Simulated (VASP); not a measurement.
# Ba7Ti8BiO24 (a cell with a defect) in VASP: further runs, part 2 of 2

VASP 6.6.1.

## 3. Single point, PBEsol, collinear spin

The input, INCAR:

```
ALGO = Normal ; EDIFF = 1E-6
ENCUT = 520 ; GGA = PS
GGA_COMPAT = False ; ISIF = 2
ISMEAR = -1 ; ISPIN = 2
ISYM = 0 ; LASPH = True
LCHARG = False ; LMAXMIX = 4
LORBIT = 11 ; LREAL = Auto
LWAVE = False ; MAGMOM = 0 0 0 0 0 0 0 1 0 0 0 0 0 0 0 0 0 0 0 0 0 0 0 0 0 0 0 0 0 0 0 0 0 0 0 0 0 0 0 0
NBANDS = 192 ; NELECT = 323.0
NELM = 200 ; PREC = Accurate
SIGMA = 0.05
```

The input, KPOINTS:

```
Automatic mesh
0
Gamma
  1 1 1
  0.25 0.25 0.25
```

The input, POSCAR:

```
Ba7Ti8BiO24
1.0
    7.9404200000      0.0000000000      0.0000000000
    0.0000000000      7.9404200000      0.0000000000
    0.0000000000      0.0000000000      7.9404200000
Ba Bi Ti O
7 1 8 24
Direct
    0.0060910000      0.0058660000      0.0055880000
    0.0029380000      0.0027950000      0.5010330000
    0.0028120000      0.5019110000      0.0023570000
    0.0044010000      0.5015940000      0.5006830000
    0.5013470000      0.0028370000      0.0025000000
    0.5014370000      0.0048580000      0.5010670000
    0.5011530000      0.5017410000      0.0038710000
    0.5321520000      0.5339710000      0.5317620000
    0.2601620000      0.2603740000      0.2597370000
    0.2602190000      0.2604730000      0.7521720000
    0.2606080000      0.7529370000      0.2601010000
    0.2515130000      0.7577830000      0.7572300000
    0.7525600000      0.2606490000      0.2597420000
    0.7574720000      0.2521260000      0.7569960000
    0.7578040000      0.7579860000      0.2508340000
    0.7609770000      0.7612260000      0.7603380000
    0.2478850000      0.2480690000      0.9915750000
    0.2444850000      0.2448330000      0.4943420000
    0.2499440000      0.7469140000      0.9919060000
    0.2507610000      0.7431810000      0.4951990000
    0.7466320000      0.2502460000      0.9919370000
    0.7434260000      0.2503820000      0.4950700000
    0.7459510000      0.7463690000      0.9947070000
    0.7346210000      0.7351750000      0.4963220000
    0.9919800000      0.2481240000      0.2474770000
    0.9924030000      0.2503210000      0.7461480000
    0.9923780000      0.7469930000      0.2495760000
    0.9951170000      0.7463760000      0.7455120000
    0.4947800000      0.2448030000      0.2439360000
    0.4954770000      0.2503560000      0.7430210000
    0.4956380000      0.7432690000      0.2501910000
    0.4967760000      0.7352050000      0.7343370000
    0.2479860000      0.9920990000      0.2475460000
    0.2499150000      0.9926480000      0.7459820000
    0.2444730000      0.4948030000      0.2439840000
    0.2505220000      0.4957700000      0.7428320000
    0.7465510000      0.9926800000      0.2493470000
    0.7460600000      0.9954280000      0.7455950000
    0.7432810000      0.4957990000      0.2499470000
    0.7345820000      0.4969540000      0.7342400000
```

Potentials or basis: VASP PAW PBE potentials, release 64 (Ba_sv, Bi_d, Ti_sv, O).

On the command line:

```sh
> cat potpaw_PBE.64/Ba_sv/POTCAR potpaw_PBE.64/Bi_d/POTCAR potpaw_PBE.64/Ti_sv/POTCAR potpaw_PBE.64/O/POTCAR > POTCAR
> mpirun -np 1 vasp_std > vasp.out
```

OUTCAR:

```text
EDIFF = 1E-6
   ENCUT = 520
   GGA = PS
   ISIF = 2
   ISMEAR = -1
   ISPIN = 2
   ISYM = 0
   LASPH = True
   LORBIT = 11
   LREAL = Auto
   NELECT = 323.0
   NELM = 200
   PREC = Accurate

 ion  position               nearest neighbor table
   1  0.006  0.006  0.006-  33 2.72  17 2.72  25 2.72  19 2.83  27 2.83  37 2.83  34 2.83  21 2.83
                            26 2.83  28 2.92  23 2.92  38 2.92  16 3.37  15 3.40  12 3.40  14 3.41
   2  0.003  0.003  0.501-  18 2.72  34 2.76  26 2.77  33 2.80  25 2.80  28 2.81  38 2.82  22 2.85
                            27 2.85  20 2.85  37 2.85  24 3.01  15 3.39  16 3.41  11 3.43  13 3.44
   3  0.003  0.502  0.002-  35 2.71  19 2.76  27 2.77  25 2.80  17 2.80  28 2.82  23 2.82  39 2.85
                            36 2.85  26 2.85  21 2.85  40 3.01  14 3.39  16 3.41  13 3.43  10 3.44
   4  0.004  0.502  0.501-  20 2.74  36 2.74  28 2.75  27 2.79  26 2.79  35 2.79  18 2.79  24 2.83
                            40 2.83  25 2.85  39 2.87  22 2.88  13 3.36   9 3.38  11 3.43  10 3.43
   5  0.501  0.003  0.002-  29 2.71  37 2.76  21 2.77  33 2.80  17 2.80  23 2.81  38 2.82  30 2.85
                            31 2.85  19 2.85  34 2.85  32 3.01  12 3.39  16 3.41  11 3.43  10 3.44
[... 1679 lines left out ...]
  energy-cutoff  :      520.00
  volume of cell :      500.65
      direct lattice vectors                 reciprocal lattice vectors
     7.940420000  0.000000000  0.000000000     0.125937923  0.000000000  0.000000000
     0.000000000  7.940420000  0.000000000     0.000000000  0.125937923  0.000000000
     0.000000000  0.000000000  7.940420000     0.000000000  0.000000000  0.125937923

 POSITION                                       TOTAL-FORCE (eV/Angst)
 -----------------------------------------------------------------------------------
      0.04837      0.04658      0.04437        -0.063548     -0.025016     -0.062439
      0.02333      0.02219      3.97841        -0.044877     -0.013748     -0.120624
      0.02233      3.98538      0.01872        -0.033573     -0.137292     -0.034603
      0.03495      3.98287      3.97563         0.000998     -0.048691     -0.032094
      3.98091      0.02253      0.01985        -0.109018     -0.017367     -0.047488
      3.98162      0.03857      3.97868        -0.042294      0.010043     -0.050045
[... 32 lines left out ...]
      5.90196      3.93685      1.98468         0.009513      0.059809      0.073697
      5.83289      3.94602      5.83017        -0.004810      0.089936     -0.009854
 -----------------------------------------------------------------------------------
    total drift:                                0.025728      0.009755      0.009806

  FREE ENERGIE OF THE ION-ELECTRON SYSTEM (eV)
  ---------------------------------------------------
  free  energy   TOTEN  =      -343.4904912510 eV

  energy  without entropy=     -343.3608968595  energy(sigma->0) =     -343.42569406

 total charge

# of ion       s       p       d       tot
------------------------------------------
    1        2.003   5.629   0.333   7.965
    2        2.002   5.628   0.331   7.961
    3        2.002   5.628   0.331   7.961
    4        2.003   5.633   0.339   7.975
    5        2.002   5.628   0.331   7.961
    6        2.003   5.633   0.339   7.976
[... 32 lines left out ...]
   39        1.566   3.435   0.000   5.001
   40        1.562   3.445   0.000   5.008
--------------------------------------------------
tot         71.002 173.083  26.553 270.638

 magnetization (x)

# of ion       s       p       d       tot
------------------------------------------
    1       -0.000   0.000  -0.001  -0.000
    2       -0.000   0.000  -0.000  -0.000
    3       -0.000   0.000  -0.000  -0.000
    4       -0.000   0.000  -0.001  -0.000
    5       -0.000   0.000  -0.000  -0.000
    6       -0.000   0.000  -0.001  -0.000
[... 32 lines left out ...]
   39        0.000   0.018   0.000   0.018
   40        0.000   0.002   0.000   0.002
--------------------------------------------------
tot          0.004   0.441  -0.055   0.390
```

stdout:

```text
POSCAR found type information on POSCAR BaBiTiO
 POSCAR found :  4 types and      40 ions
 scaLAPACK will be used
 -----------------------------------------------------------------------------
|                                                                             |
|                                                                             |
|     You enforced a specific xc type in the INCAR file but a different       |
|     I HOPE YOU KNOW WHAT YOU ARE DOING!                                     |
|                                                                             |
 -----------------------------------------------------------------------------

 LDA part: xc-table for (Slater+PW92), standard interpolation
 POSCAR, INCAR and KPOINTS ok, starting setup
 FFT: planning ... GRIDC
 FFT: planning ... GRID_SOFT
 FFT: planning ... GRID
 WAVECAR not read
 entering main loop
 the old and the new charge density differ
 old charge density:   325.00000 new  323.00000
    0.689E+01
```

Wall time 1.6 h (1 thread of Intel Xeon 8259CL, shared host); peak memory 1 GiB.

What came out:

| Quantity | Value |
| --- | --- |
| Free energy | -343.4905 eV |
| Largest force | 0.250 eV/Å |
| Net moment | 0.47 μB per cell |
| Site moments | Ba -0.00; Bi -0.00; Ti -0.01, -0.00 (each value once); O +0.04, +0.03, +0.02, +0.00 (each value once) μB |
| Valence electrons inside the program's atomic spheres | Ba 7.96, 7.97, 7.98 (each value once); Bi 12.45; Ti 10.29, 10.33 (each value once); O 4.99, 5.00, 5.02, 5.01 (each value once) |

Forces on the atoms (eV/Å):
```
Ba  -0.064 -0.025 -0.062
Ba  -0.045 -0.014 -0.121
Ba  -0.034 -0.137 -0.035
Ba   0.001 -0.049 -0.032
Ba  -0.109 -0.017 -0.047
Ba  -0.042  0.010 -0.050
Ba  -0.032 -0.058  0.006
Bi  -0.038 -0.076 -0.043
Ti  -0.146 -0.138 -0.150
Ti  -0.065 -0.071 -0.016
Ti  -0.100 -0.018 -0.091
Ti  -0.116 -0.074 -0.091
Ti  -0.012 -0.082 -0.069
Ti  -0.086 -0.130 -0.082
Ti  -0.093 -0.080 -0.120
Ti  -0.054 -0.030 -0.029
O    0.038  0.043  0.041
O    0.085  0.081  0.071
O    0.030  0.022  0.054
O    0.069  0.006  0.053
O    0.025  0.029  0.046
O    0.006  0.077  0.049
O    0.042  0.029  0.035
O    0.002 -0.005  0.074
O    0.047  0.041  0.039
O    0.047  0.026  0.028
O    0.059  0.018  0.032
O    0.042  0.029  0.037
O    0.074  0.082  0.086
O    0.053  0.074  0.009
O    0.050  0.007  0.072
O    0.071 -0.006 -0.004
O    0.046  0.038  0.048
O    0.023  0.036  0.033
O    0.086  0.097  0.085
O    0.067  0.059  0.008
O    0.027  0.039  0.032
O    0.041  0.016  0.040
O    0.010  0.060  0.074
O   -0.005  0.090 -0.010
```

Caveat: the cell carries a net charge on a neutralising background, which shifts energy and pressure; the PAW data sets were made with another functional, which shifts forces and pressure a little.
